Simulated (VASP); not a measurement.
Wanted: the native input for a VASP 6.6.1 run.

| Property | Result |
| --- | --- |
| Task | single point |
| Functional | PBE |
| Potentials or basis | VASP PAW PBE potentials, release 64 (Ba_sv, O, Zr_sv) |
| Cutoff | 600 eV |
| k mesh | 6 × 6 × 6 |
| Occupations | gaussian, width 0.02 eV |
| Spin | no spin polarisation |
| Dipole correction | no |
| Further INCAR settings | ALGO = Normal; EDIFF = 1e-06; NBANDS = 28 |

The structure of BaZrO3 lies in POSCAR:

```
BaZrO3
1.0
    4.2066186427      0.0000000000      0.0000000000
    0.0000000000      4.2066186427      0.0000000000
    0.0000000000      0.0000000000      4.2386697160
Ba O Zr
1 3 1
Direct
    0.0000000000      0.0000000000      0.0000000000
    0.5000000000      0.5000000000      0.0000000000
    0.0000000000      0.5000000000      0.5000000000
    0.5000000000      0.0000000000      0.5000000000
    0.5000000000      0.5000000000      0.5000000000
```

One way to write it, as run:

INCAR

```
ALGO = Normal ; EDIFF = 1E-6
ENCUT = 600 ; GGA = PE
GGA_COMPAT = F ; ISIF = 2
ISMEAR = 0 ; LASPH = T
LCHARG = T ; LELF = T
LREAL = F ; LVHAR = T
LWAVE = F ; NBANDS = 28
NELM = 120 ; PREC = Accurate
SIGMA = 0.02
```

KPOINTS

```
k-points
0
Gamma
  6 6 6
```

Potentials or basis: VASP PAW PBE potentials, release 64 (Ba_sv, O, Zr_sv).

Launch:

```console
$ cat potpaw_PBE.64/Ba_sv/POTCAR potpaw_PBE.64/O/POTCAR potpaw_PBE.64/Zr_sv/POTCAR > POTCAR
$ mpirun -np 1 vasp_std > vasp.out
```

It gave:

```yaml
Pressure: 1.9 GPa
Band_gap_on_the_k_mesh: 3.13 eV (least direct gap 3.38 eV)
```

Caveat: spin-orbit coupling is left out, which moves the levels of the heavy elements.

Run time: 2.8 min on 1 thread of Intel Xeon 8481C (shared host), peak memory 0.27 GiB.
